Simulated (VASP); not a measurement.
# Ta3N in VASP: a series of runs

Runs on Ta3N. Level: PBE. Tasks: single point.

Program: VASP 6.6.1. These are calculated values, not measurements. Logs are shortened: lines on timing, memory, paths and dates and some standing lists are left out, and cuts for length are marked.

### Step 1. The cell of the first run

The cell holds a slab with vacuum, 4 atoms: a = 2.874 Å, b = 2.874 Å, c = 20.027 Å, α = 90.00°, β = 90.00°, γ = 109.47°.

### Step 2. Single point, PBE

The input, INCAR:

```
SYSTEM = Ta3N
PREC = Accurate
ENCUT = 520
EDIFF = 1E-6
ISMEAR = 0
SIGMA = 0.1
LREAL = .FALSE.
LASPH = .TRUE.
NELM = 80
ALGO = Normal
ISIF = 2
LWAVE = .FALSE.
LCHARG = .FALSE.
LDIPOL = .TRUE.
IDIPOL = 3
DIPOL = 0.5 0.5 0.358
GGA = PE
NBANDS = 27
```

The input, KPOINTS:

```
regular mesh
0
G
  10 10 1
  0 0 0
```

The input, POSCAR:

```
Ta3N
1.0
    2.8743098524      0.0000000000      0.0000000000
   -0.9581032841      2.7099253172      0.0000000000
    0.0000000000      0.0000000000     20.0266897040
Ta N
3 1
Direct
    0.5000000000      0.5000000000      0.1997334587
    0.0000000000      0.0000000000      0.3127671377
    0.5000000000      0.5000000000      0.4257663064
    0.8333333333      0.8333333333      0.4956065059
```

Potentials or basis: VASP PAW PBE potentials, release 64 (Ta_pv, N).

Started as:

```console
cat potpaw_PBE.64/Ta_pv/POTCAR potpaw_PBE.64/N/POTCAR > POTCAR
mpirun -np 1 vasp_std > vasp.out
```

OUTCAR:

```text
SYSTEM = Ta3N
   PREC = Accurate
   ENCUT = 520
   EDIFF = 1E-6
   ISMEAR = 0
   LREAL = .FALSE.
   LASPH = .TRUE.
   NELM = 80
   ISIF = 2
   GGA = PE

 ion  position               nearest neighbor table
   1  0.500  0.500  0.200-   2 2.81   2 2.81   2 3.26   2 3.26
   2  0.000  0.000  0.313-   3 2.81   3 2.81   1 2.81   1 2.81   3 3.26   3 3.26   1 3.26   1 3.26

   3  0.500  0.500  0.426-   4 1.78   4 2.62   2 2.81   2 2.81   2 3.26   2 3.26
   4  0.833  0.833  0.496-   3 1.78   3 2.62

  LATTYP: Found a base centered orthorhombic cell.
 ALAT       =     3.3189671341
 B/A-ratio  =     1.4142135623
 C/A-ratio  =     6.0340126596

  Lattice vectors:

 A1 = (   2.8743098524,   0.0000000000,   0.0000000000)
 A2 = (  -0.9581032841,   2.7099253172,   0.0000000000)
 A3 = (   0.0000000000,   0.0000000000,  20.0266897040)

Analysis of symmetry for initial positions (statically):
=====================================================================
 Subroutine PRICEL returns:
 Original cell was already a primitive cell.

 Routine SETGRP: Setting up the symmetry group for a
 base centered orthorhombic supercell.

 Subroutine GETGRP returns: Found  2 space group operations
 (whereof  2 operations were pure point group operations)
 out of a pool of  8 trial point group operations.

The static configuration has the point symmetry C_1h.

Analysis of symmetry for dynamics (positions and initial velocities):
=====================================================================
 Subroutine PRICEL returns:
 Original cell was already a primitive cell.

 Routine SETGRP: Setting up the symmetry group for a
 base centered orthorhombic supercell.

 Subroutine GETGRP returns: Found  2 space group operations
 (whereof  2 operations were pure point group operations)
 out of a pool of  8 trial point group operations.

The dynamic configuration has the point symmetry C_1h.

 Subroutine INISYM returns: Found  2 space group operations
 (whereof  2 operations are pure point group operations),
 and found     1 'primitive' translations

----------------------------------------------------------------------------------------

                                     Primitive cell

  volume of cell :     155.9912

  direct lattice vectors                    reciprocal lattice vectors
     2.874309852  0.000000000  0.000000000     0.347909603  0.123004620  0.000000000
    -0.958103284  2.709925317  0.000000000     0.000000000  0.369013859  0.000000000
     0.000000000  0.000000000 20.026689704     0.000000000  0.000000000  0.049933365

  length of vectors
     2.874309852  2.874309852 20.026689704     0.369013859  0.369013859  0.049933365

  position of ions in fractional coordinates (direct lattice)
     0.500000000  0.500000000  0.199733459
     0.000000000  0.000000000  0.312767138
     0.500000000  0.500000000  0.425766306
     0.833333333  0.833333333  0.495606506

  ion indices of the primitive-cell ions
   primitive index   ion index
                 1           1
                 2           2
                 3           3
                 4           4

----------------------------------------------------------------------------------------

 KPOINTS: regular mesh

Automatic generation of k-mesh.
 Grid dimensions read from file:
 generate k-points for:   10   10    1

 Generating k-lattice:

  Cartesian coordinates                     Fractional coordinates (reciprocal lattice)
     0.034790960  0.012300462  0.000000000     0.100000000  0.000000000  0.000000000
     0.000000000  0.036901386  0.000000000     0.000000000  0.100000000  0.000000000
     0.000000000  0.000000000  0.049933365     0.000000000  0.000000000  1.000000000

  Length of vectors
     0.036901386  0.036901386  0.049933365

  Shift w.r.t. Gamma in fractional coordinates (k-lattice)
     0.000000000  0.000000000  0.000000000

 Subroutine IBZKPT returns following result:
 ===========================================

 Found     31 irreducible k-points:

 Following reciprocal coordinates:
            Coordinates               Weight
  0.000000  0.000000  0.000000      1.000000
  0.100000  0.000000  0.000000      4.000000
  0.200000  0.000000  0.000000      4.000000
  0.300000  0.000000  0.000000      4.000000
  0.400000  0.000000  0.000000      4.000000
  0.500000  0.000000  0.000000      2.000000
[... 16 lines left out ...]
  0.300000  0.300000  0.000000      2.000000
  0.400000  0.300000  0.000000      4.000000
 [... further k-points ...]
   k-points           NKPTS =     31   k-points in BZ     NKDIM =     31   number of bands    NBANDS=     27
   number of dos      NEDOS =    301   number of ions     NIONS =      4
   total plane-waves  NPLWV =  86400
   dimension x,y,z NGX =    24 NGY =   24 NGZ =  150
   dimension x,y,z NGXF=    48 NGYF=   48 NGZF=  300
   ions per type =               3   1
   NGX,Y,Z   is equivalent  to a cutoff of  13.88, 13.88, 12.45 a.u.
   NGXF,Y,Z  is equivalent  to a cutoff of  27.76, 27.76, 24.90 a.u.
 SYSTEM =  Ta3N
   PREC   = accura    normal or accurate (medium, high low for compatibility)
   ISTART =      0    job   : 0-new  1-cont  2-samecut
   ICHARG =      2    charge: 1-file 2-atom 10-const
   ISPIN  =      1    spin polarized calculation?
   LNONCOLLINEAR =      F non collinear calculations
   LSORBIT =      F    spin-orbit coupling
   LASPH  =      T    aspherical Exc in radial PAW
   ENCUT  =  520.0 eV  38.22 Ry    6.18 a.u.   5.34  5.34 37.24*2*pi/ulx,y,z
   NELM   =     80;   NELMIN=  2; NELMDL= -5     # of ELM steps
   EDIFF  = 0.1E-05   stopping-criterion for ELM
   LREAL  =      F    real-space projection
   EDIFFG = 0.1E-04   stopping-criterion for IOM
   NSW    =      0    number of steps for IOM
   IBRION =     -1    ionic relax: 0-MD 1-quasi-New 2-CG
   NFREE  =      0    steps in history (QN), initial steepest desc. (CG)
   ISIF   =      2    stress and relaxation
   ISYM   =      2    0-nonsym 1-usesym 2-fastsym
   POTIM  = 0.5000    time-step for ionic-motion
   TEBEG  =    0.0;   TEEND  =   0.0 temperature during run
   PSTRESS=    0.0 pullay stress
   NELECT =      38.0000    total number of electrons
   NUPDOWN=      -1.0000    fix difference up-down
   EMIN   =  10.00;   EMAX   =-10.00  energy-range for DOS
   EFERMI =   0.00;   METHOD = LEGACY
   ISMEAR =     0;   SIGMA  =   0.10  broadening in eV -4-tet -1-fermi 0-gaus
   EFERMI_NEDOS =   21; number of points for ismear=-14 and -15
   IALGO  =     38    algorithm
   IMIX   =      4    mixing-type and parameters
     AMIX     =   0.40;   BMIX     =  1.00
     AMIX_MAG =   1.60;   BMIX_MAG =  1.00
  volume/ion in A,a.u.               =      39.00       263.17
  Fermi-wavevector in a.u.,A,eV,Ry     =   1.022436  1.932123 14.223187  1.045375
  Thomas-Fermi vector in A             =   2.156115
   LORBIT       =      0    0 simple, 1 ext, 2 COOP (PROOUT), +10 PAW based schemes
   GGA     = PE    functional components
   LHFCALC =     F    Hartree Fock is set to
   AEXX    =    0.0000 exact exchange contribution
   IVDW    =     0    specifies the selected vdW correction
   LEPSILON=     F    determine dielectric tensor
   LRPA    =     F    only Hartree local field effects (RPA)
 non-spin polarized calculation
 Gauss-broadening in eV      SIGMA  =   0.10
  energy-cutoff  :      520.00
  volume of cell :      155.99
 maximum number of plane-waves:      4238
 NGX is ok and might be reduce to    24

 dipolmoment           0.000000      0.000000     -0.009681 electrons x Angstroem

 number of electron      37.9999996 magnetization

 dipolmoment           0.000000      0.000000      0.112882 electrons x Angstroem

 Free energy of the ion-electron system (eV)
  ---------------------------------------------------
  ext. energy  EPLUGINS =         0.00000000
  ---------------------------------------------------
  free energy    TOTEN  =       -41.23158504 eV

  energy without entropy =      -41.21490574  energy(sigma->0) =      -41.22324539

 E-fermi :  -1.5384     XC(G=0):  -5.8063

 val. band max:       -1.5632608124   @ k =   0.3000   0.2000   0.0000
 cond. band min:      -1.5324990300   @ k =   0.2000   0.0000   0.0000
 fundamental gap:      0.0307617825
 Fermi energy:        -1.5383583787

 k-point     1 :       0.0000    0.0000    0.0000
  band No.  band energies     occupation
      1     -36.0782      2.00000
      2     -35.7700      2.00000
      3     -35.4475      2.00000
      4     -35.2639      2.00000
      5     -35.1893      2.00000
      6     -35.0760      2.00000
[... 19 lines left out ...]
     26       2.2492      0.00000
     27       2.4246      0.00000

 k-point     2 :       0.1000    0.0000    0.0000
  band No.  band energies     occupation
      1     -36.0547      2.00000
      2     -35.7784      2.00000
      3     -35.4940      2.00000
      4     -35.3226      2.00000
      5     -35.2300      2.00000
      6     -35.0859      2.00000
[... 19 lines left out ...]
     26       2.1390      0.00000
     27       2.4041      0.00000

 k-point     3 :       0.2000    0.0000    0.0000
  band No.  band energies     occupation
      1     -36.0022      2.00000
      2     -35.8141      2.00000
      3     -35.6449      2.00000
      4     -35.4832      2.00000
      5     -35.2917      2.00000
      6     -35.1586      2.00000
[... 594 lines left out ...]
      1     -36.0379      2.00000
      2     -35.8412      2.00000
      3     -35.8323      2.00000
      4     -35.7246      2.00000
      5     -35.6722      2.00000
      6     -35.6041      2.00000
[... 19 lines left out ...]
     26       2.9018      0.00000
     27       3.3305      0.00000

 k-point    24 :       0.4000    0.3000    0.0000
  band No.  band energies     occupation
      1     -36.0809      2.00000
      2     -35.9164      2.00000
      3     -35.8637      2.00000
      4     -35.7853      2.00000
      5     -35.6706      2.00000
      6     -35.5949      2.00000
[... 19 lines left out ...]
     26       3.4792      0.00000
     27       3.7314      0.00000

 [... further k-points ...]

------------------------ aborting loop because EDIFF is reached ----------------------------------------

 vacuum level on the upper side and lower side of the slab       (xc-potential included)         1.261        -1.347

  FORCE on cell =-STRESS in cart. coord.  units (eV):
  Direction    XX          YY          ZZ          XY          YZ          ZX
  --------------------------------------------------------------------------------------
  -------------------------------------------------------------------------------------
  Total        0.7914939      1.3635610      2.4960042      0.8090250      3.3170325      2.3454988
  in kB        8.1293925     14.0050630     25.6363283      8.3094530     34.0690661     24.0904948
  external PRESSURE =      15.9235946 kB  Pullay stress =       0.0000000 kB

 VOLUME and BASIS-vectors are now :
 -----------------------------------------------------------------------------
  energy-cutoff  :      520.00
  volume of cell :      155.99
      direct lattice vectors                 reciprocal lattice vectors
     2.874309852  0.000000000  0.000000000     0.347909603  0.123004620  0.000000000
    -0.958103284  2.709925317  0.000000000     0.000000000  0.369013859  0.000000000
     0.000000000  0.000000000 20.026689704     0.000000000  0.000000000  0.049933365

 POSITION                                       TOTAL-FORCE (eV/Angst)
 -----------------------------------------------------------------------------------
      0.95810      1.35496      4.00000        -0.027268     -0.038563      0.138493
      0.00000      0.00000      6.26369         0.125992      0.178180     -1.251852
      0.95810      1.35496      8.52669        -1.892005     -2.675699      0.886019
      1.59684      2.25827      9.92536         1.793281      2.536083      0.227340
 -----------------------------------------------------------------------------------
    total drift:                                0.000038      0.000053     -0.000311

  FREE ENERGIE OF THE ION-ELECTRON SYSTEM (eV)
  ---------------------------------------------------
  free  energy   TOTEN  =       -41.2315850447 eV

  energy  without entropy=      -41.2149057441  energy(sigma->0) =      -41.22324539

 vacuum level on the upper side and lower side of the slab         5.938         3.176
```

It took 4.7 min on 1 thread of Intel Xeon 6975P-C (Granite Rapids), shared host; peak memory 0.33 GiB.

What came out:

* Free energy: -41.2316 eV
* Largest force: 3.395 eV/Å
* Band gap on the k mesh: zero (bands 19 and 20 overlap by 0.98 eV)

Forces on the atoms (eV/Å):
```
Ta  -0.027 -0.039  0.138
Ta   0.126  0.178 -1.252
Ta  -1.892 -2.676  0.886
N    1.793  2.536  0.227
```

Levels at points of the mesh, in eV from the Fermi level:
```
           k point  band 16  band 17  band 18  band 19  band 20  band 21  band 22  band 23
(0.00, 0.00, 0.00)    -1.23    -1.03    -0.08    -0.03     0.66     1.13     1.57     1.77
(0.50, 0.00, 0.00)    -1.64    -1.38    -0.73    -0.36     0.92     1.68     2.99     3.46
(0.50, 0.50, 0.00)    -2.58    -1.08    -0.74     0.52     1.92     1.98     2.78     4.05
```

Caveat: spin-orbit coupling is left out, which moves the levels of the heavy elements.

### Step 3. Single point, PBE

The input, INCAR:

```
SYSTEM = Ta3N
  PREC = Accurate
  ENCUT = 520
  EDIFF = 1E-7
  ISMEAR = 0
  SIGMA = 0.1
  LREAL = .FALSE.
  LASPH = .TRUE.
  NELM = 60
  ALGO = Normal
  ISIF = 2
  LWAVE = .FALSE.
  LCHARG = .TRUE.
  LDIPOL = .TRUE.
  IDIPOL = 3
  DIPOL = 0.5 0.5 0.353
  GGA = PE
  LELF = .TRUE.
  LVHAR = .TRUE.
  LVACPOTAV = .TRUE.
  NBANDS = 27
```

The input, KPOINTS:

```
Automatic mesh
0
G
  10 10 1
  0 0 0
```

POSCAR: that of step 2 with these lines changed.

```diff
@@ -11,2 +11,2 @@
     0.5000000000      0.5000000000      0.4257663064
-    0.8333333333      0.8333333333      0.4956065059
+    0.8333333333      1.1666666667      0.4741383168
```

Potentials or basis: VASP PAW PBE potentials, release 64 (Ta_pv, N).

Started as:

```console
cat potpaw_PBE.64/Ta_pv/POTCAR potpaw_PBE.64/N/POTCAR > POTCAR
mpirun -np 1 vasp_std > vasp.out
```

It took 4.6 min on 1 thread of Intel Xeon 6975P-C (Granite Rapids), shared host; peak memory 0.34 GiB.

The run converged. Its results:

```
Free energy            : -42.8264 eV
Largest force          : 3.556 eV/Å
Band gap on the k mesh : zero (bands 19 and 20 overlap by 1.72 eV)
```

Forces in eV/Å, atoms in the order of the input:
```
Ta   0.063 -0.045  0.301
Ta   0.045 -0.032 -2.098
Ta  -2.569  1.816  1.659
N    2.460 -1.740  0.138
```

Levels at points of the mesh, in eV from the Fermi level:
```
           k point  band 16  band 17  band 18  band 19  band 20  band 21  band 22  band 23
(0.00, 0.00, 0.00)    -1.22    -0.91     0.00     0.03     0.81     0.93     2.36     2.53
(0.50, 0.00, 0.00)    -1.64    -1.35    -0.95    -0.12     1.14     1.44     3.19     3.54
(0.50, 0.50, 0.00)    -2.58    -1.04    -0.61     1.33     1.88     2.26     2.36     3.05
```

Caveat: spin-orbit coupling is left out, which moves the levels of the heavy elements.

[end of part 1 of 2]

The gap in the log of VASP goes by the Fermi energy; the results here count the filled bands.